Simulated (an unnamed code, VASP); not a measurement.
# Two plane-wave programs on AlO2

```
Al O
1.0
     2.59860    0.00000    0.00000
     0.00000    2.59860    0.00000
     0.00000    0.00000    4.98415
Al O
1 2
Cartesian
  0.0000 0.0000 2.9436
  0.0000 0.0000 4.5259
  1.2993 1.2993 3.3426
```

Alike in both runs: task relaxation of cell and atoms; functional PBE; k mesh 6 × 6 × 4; occupations gaussian, width 0.1 eV; collinear spin.

|  | VASP | unnamed code |
| --- | --- | --- |
| version | VASP 6.6.1 | unnamed code |
| potentials or method | VASP PAW PBE potentials, release 64 (Al, O), cutoff 600 eV | scalar-relativistic, plane waves, PAW |
| valence electrons in the cell | 15 | 15 |

The unnamed code gave:

* gap on the k mesh at the Fermi level, each at its own relaxed structure (eV): none
* net moment per atom (μB): 0.33
* size of the moment on the site where the two differ most (μB): 0.72
* relaxed volume (Å³/atom): 9.28
* relaxed cell length with the largest relative difference (Å): 2.739

Problem. Estimate VASP's values.

Solution. gap on the k mesh at the Fermi level, each at its own relaxed structure (eV): none; net moment per atom (μB): 0.33; size of the moment on the site where the two differ most (μB): 0.71; relaxed volume (Å³/atom): 9.27; relaxed cell length with the largest relative difference (Å): 2.737.

Site moments also hang on the region over which each program counts them. A gap of «none» marks a metal or a gap that the smearing closes.

The k mesh is coarse, so the values compare programs but aren't converged. Noted on VASP's run: the volume moved by over 15 %.

Cost of the runs:

- unnamed code: 30 s of wall time on 1 thread of an Intel Xeon Platinum 8375C (Ice Lake), started by `dft run input.yaml --threads 1 --pin off --max-ram 2560MiB --backend cpu --events-out ev --progress --plain --runs-dir out`.

Each run was timed once on a shared host, so it is rough. The unnamed code's time covers its whole relaxation, of 12 steps. The unnamed code was a development build.
